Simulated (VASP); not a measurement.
# Co (P6_3/mmc) in VASP: a series of runs, part 2 of 2

VASP 6.6.1. Earlier steps stand in the parts before.

### Step 4. Electric field gradients, PBEsol, collinear spin, ferromagnetic start (11.13 Å³/atom)

This run uses another cell than the first one, of 11.13 Å³/atom.

INCAR

```
SYSTEM = Co
  PREC = Accurate
  ENCUT = 520
  EDIFF = 1E-8
  ISMEAR = -1
  SIGMA = 0.05
  LREAL = .FALSE.
  LASPH = .TRUE.
  NELM = 150
  ALGO = Normal
  ISIF = 2
  LWAVE = .FALSE.
  LCHARG = .FALSE.
  ISPIN = 2
  MAGMOM = 2 2
  LORBIT = 11
  LMAXMIX = 4
  GGA = PS
  LEFG = .TRUE.
  NBANDS = 20
```

KPOINTS

```
Automatic mesh
0
G
  19 19 10
  0 0 0
```

POSCAR

```
Co
1.0
    2.5105760544      0.0000000000      0.0000000000
   -1.2552880272      2.1742226413      0.0000000000
    0.0000000000      0.0000000000      4.0773176236
Co
2
Direct
    0.3333333333      0.6666666667      0.2500000000
    0.6666666667      0.3333333333      0.7500000000
```

Potentials or basis: VASP PAW PBE potentials, release 64 (Co).

Launch:

```console
cat potpaw_PBE.64/Co/POTCAR > POTCAR
mpirun -np 1 vasp_std > vasp.out
```

OUTCAR:

```text
SYSTEM = Co
   PREC = Accurate
   ENCUT = 520
   EDIFF = 1E-8
   ISMEAR = -1
   LREAL = .FALSE.
   LASPH = .TRUE.
   NELM = 150
   ISIF = 2
   ISPIN = 2
   LORBIT = 11
   GGA = PS

 ion  position               nearest neighbor table
   1  0.333  0.667  0.250-   2 2.50   2 2.50   2 2.50   2 2.50   2 2.50   2 2.50
   2  0.667  0.333  0.750-   1 2.50   1 2.50   1 2.50   1 2.50   1 2.50   1 2.50

  LATTYP: Found a hexagonal cell.
 ALAT       =     2.5105760544
 C/A-ratio  =     1.6240566050

  Lattice vectors:

 A1 = (   2.5105760544,   0.0000000000,   0.0000000000)
 A2 = (  -1.2552880272,   2.1742226413,   0.0000000000)
 A3 = (   0.0000000000,   0.0000000000,   4.0773176236)

Analysis of symmetry for initial positions (statically):
=====================================================================
 Subroutine PRICEL returns:
 Original cell was already a primitive cell.

 Routine SETGRP: Setting up the symmetry group for a
 hexagonal supercell.

 Subroutine GETGRP returns: Found 24 space group operations
 (whereof 12 operations were pure point group operations)
 out of a pool of 24 trial point group operations.

The static configuration has the point symmetry D_3d.
 The point group associated with its full space group is D_6h.

Analysis of symmetry for dynamics (positions and initial velocities):
=====================================================================
 Subroutine PRICEL returns:
 Original cell was already a primitive cell.

 Routine SETGRP: Setting up the symmetry group for a
 hexagonal supercell.

 Subroutine GETGRP returns: Found 24 space group operations
 (whereof 12 operations were pure point group operations)
 out of a pool of 24 trial point group operations.

The dynamic configuration has the point symmetry D_3d.
 The point group associated with its full space group is D_6h.

Analysis of structural, dynamic, and magnetic symmetry:
=====================================================================
 Subroutine PRICEL returns:
 Original cell was already a primitive cell.

 Routine SETGRP: Setting up the symmetry group for a
 hexagonal supercell.

 Subroutine GETGRP returns: Found 24 space group operations
 (whereof 12 operations were pure point group operations)
 out of a pool of 24 trial point group operations.

The overall configuration has the point symmetry D_3d.
 The point group associated with its full space group is D_6h.

 Subroutine INISYM returns: Found 24 space group operations
 (whereof 12 operations are pure point group operations),
 and found     1 'primitive' translations

----------------------------------------------------------------------------------------

                                     Primitive cell

  volume of cell :      22.2562

  direct lattice vectors                    reciprocal lattice vectors
     2.510576054  0.000000000  0.000000000     0.398314960  0.229967249  0.000000000
    -1.255288027  2.174222641  0.000000000     0.000000000  0.459934498  0.000000000
[... 114 lines left out ...]
   LEPSILON=     F    determine dielectric tensor
   LRPA    =     F    only Hartree local field effects (RPA)
 spin polarized calculation
  energy-cutoff  :      520.00
  volume of cell :       22.26
 maximum number of plane-waves:       616
 NGX is ok and might be reduce to    20
   NGX =  9   NGY =  9   NGZ = 15

 number of electron      18.0000003 magnetization       3.2516489

 Free energy of the ion-electron system (eV)
  ---------------------------------------------------
  ext. energy  EPLUGINS =         0.00000000
  ---------------------------------------------------
  free energy    TOTEN  =       -15.39889654 eV

  energy without entropy =      -15.38351840  energy(sigma->0) =      -15.39120747

 E-fermi :   9.7186     XC(G=0): -13.4292

 val. band max:        9.7174348566   @ k =   0.1579   0.0526   0.1000
 cond. band min:       9.7207193675   @ k =   0.0526   0.0526   0.2000
 fundamental gap:      0.0032845109
 Fermi energy:         9.7185584453

 spin component 1

 k-point     1 :       0.0000    0.0000    0.0000
  band No.  band energies     occupation
      1       0.8951      1.00000
      2       4.6822      1.00000
      3       7.1325      1.00000
      4       7.1781      1.00000
      5       7.1781      1.00000
      6       7.4738      1.00000
[... 541 lines left out ...]
     19      32.5211      0.00000
     20      34.1787      0.00000

 [... further k-points ...]

 spin component 2

 k-point     1 :       0.0000    0.0000    0.0000
  band No.  band energies     occupation
      1       0.9475      1.00000
      2       5.6428      1.00000
      3       8.7592      1.00000
      4       8.8135      1.00000
      5       8.8135      1.00000
      6       9.1605      0.99999
[... 541 lines left out ...]
     19      32.8768      0.00000
     20      34.5621      0.00000

 [... further k-points ...]

------------------------ aborting loop because EDIFF is reached ----------------------------------------

  FORCE on cell =-STRESS in cart. coord.  units (eV):
  Direction    XX          YY          ZZ          XY          YZ          ZX
  --------------------------------------------------------------------------------------
  -------------------------------------------------------------------------------------
  Total       -2.0100711     -2.0100711     -2.2270859      0.0000000     -0.0000000      0.0000000
  in kB     -144.7005065   -144.7005065   -160.3229198      0.0000000     -0.0000000      0.0000000
  external PRESSURE =    -149.9079776 kB  Pullay stress =       0.0000000 kB

 VOLUME and BASIS-vectors are now :
 -----------------------------------------------------------------------------
  energy-cutoff  :      520.00
  volume of cell :       22.26
      direct lattice vectors                 reciprocal lattice vectors
     2.510576054  0.000000000  0.000000000     0.398314960  0.229967249  0.000000000
    -1.255288027  2.174222641  0.000000000     0.000000000  0.459934498  0.000000000
     0.000000000  0.000000000  4.077317624     0.000000000  0.000000000  0.245259284

 POSITION                                       TOTAL-FORCE (eV/Angst)
 -----------------------------------------------------------------------------------
     -0.00000      1.44948      1.01933        -0.000000     -0.000000      0.000000
      1.25529      0.72474      3.05799         0.000000      0.000000      0.000000
 -----------------------------------------------------------------------------------
    total drift:                               -0.000000      0.000000     -0.000000

  FREE ENERGIE OF THE ION-ELECTRON SYSTEM (eV)
  ---------------------------------------------------
  free  energy   TOTEN  =       -15.3988965375 eV

  energy  without entropy=      -15.3835184016  energy(sigma->0) =      -15.39120747

 Electric field gradients (V/A^2)
---------------------------------------------------------------------
 ion       V_xx      V_yy      V_zz      V_xy      V_xz      V_yz
---------------------------------------------------------------------
   1       0.998     0.997    -1.996    -0.001     0.000    -0.000
   2       0.998     0.997    -1.996    -0.001    -0.000     0.000
---------------------------------------------------------------------

 Electric field gradients after diagonalization (V/A^2)
 (convention: |V_zz| > |V_xx| > |V_yy|)
----------------------------------------------------------------------
 ion       V_xx      V_yy      V_zz     asymmetry (V_yy - V_xx)/ V_zz
----------------------------------------------------------------------
   1       0.999     0.997    -1.996       0.001
   2       0.999     0.997    -1.996       0.001
----------------------------------------------------------------------

           NMR quadrupolar parameters

 Cq : quadrupolar parameter    Cq=e*Q*V_zz/h
 eta: asymmetry parameters     (V_yy - V_xx)/ V_zz
 Q  : nuclear electric quadrupole moment in mb (millibarn)
----------------------------------------------------------------------
 ion       Cq(MHz)       eta       Q (mb)
----------------------------------------------------------------------
   1      -0.005       0.001       1.000
   2      -0.005       0.001       1.000
----------------------------------------------------------------------

 total charge

# of ion       s       p       d       tot
------------------------------------------
    1        0.479   0.503   7.241   8.222
    2        0.479   0.503   7.241   8.222
--------------------------------------------------
tot          0.957   1.006  14.481  16.445

 magnetization (x)

# of ion       s       p       d       tot
------------------------------------------
    1       -0.014  -0.051   1.711   1.646
    2       -0.014  -0.051   1.711   1.646
--------------------------------------------------
tot         -0.029  -0.101   3.422   3.292
```

stdout:

```text
POSCAR found type information on POSCAR Co
 POSCAR found :  1 types and       2 ions
 scaLAPACK will be used
 -----------------------------------------------------------------------------
|                                                                             |
|                                                                             |
|     You enforced a specific xc type in the INCAR file but a different       |
|     I HOPE YOU KNOW WHAT YOU ARE DOING!                                     |
|                                                                             |
 -----------------------------------------------------------------------------

 LDA part: xc-table for (Slater+PW92), standard interpolation
 POSCAR, INCAR and KPOINTS ok, starting setup
 FFT: planning ... GRIDC
 FFT: planning ... GRID_SOFT
 FFT: planning ... GRID
 WAVECAR not read
 entering main loop
ion   1

ion   2
```

Wall time 3.2 min (1 thread of Intel Xeon Platinum 8259CL at 2.50GHz (Skylake/Cascade Lake), shared host); peak memory 0.26 GiB.

Results:

```
Free energy                                           : -15.3989 eV
Pressure                                              : -15.0 GPa
Net moment                                            : 3.25 μB per cell
Site moments                                          : Co +1.65 μB
Largest electric field gradient by atom               : Co -2.0 V/Å²
Valence electrons inside the program's atomic spheres : Co 8.22
```

Electric field gradients, principal values (V/Å²):
```tsv
atom	least	middle	greatest (by size)
1 Co	0.997	0.999	-1.996
2 Co	0.997	0.999	-1.996
```

Caveat: the cell stands under tension; without QUAD_EFG the Cq values of the log hold for a quadrupole moment of 1 mb, not for the nuclei; the PAW data sets were made with another functional, which shifts forces and pressure a little.

### Step 5. The runs side by side

| cell | gap on the mesh (eV) | pressure (GPa) | moment (μB) |
| --- | --- | --- | --- |
| a = 2.536, b = 2.536, c = 4.118 Å, angles 90.0, 90.0, 120.0°, 2 atoms | none | -19.6 | 3.30 |
| a = 2.568, b = 2.568, c = 4.171 Å, angles 90.0, 90.0, 120.0°, 2 atoms | none | -24.5 | 3.36 |
| a = 2.511, b = 2.511, c = 4.077 Å, angles 90.0, 90.0, 120.0°, 2 atoms | none | -15.0 | 3.25 |

Alike in all rows: task electric field gradients; level PBEsol; potentials or basis VASP PAW PBE potentials, release 64 (Co); spin collinear, ferromagnetic start; k mesh 19 × 19 × 10; cutoff (eV) 520; smearing fermi-dirac 0.05 eV.

Caveats: the cell stands under tension; the PAW data sets were made with another functional, which shifts forces and pressure a little.

Absolute energies hang on the potentials; compare differences alone.
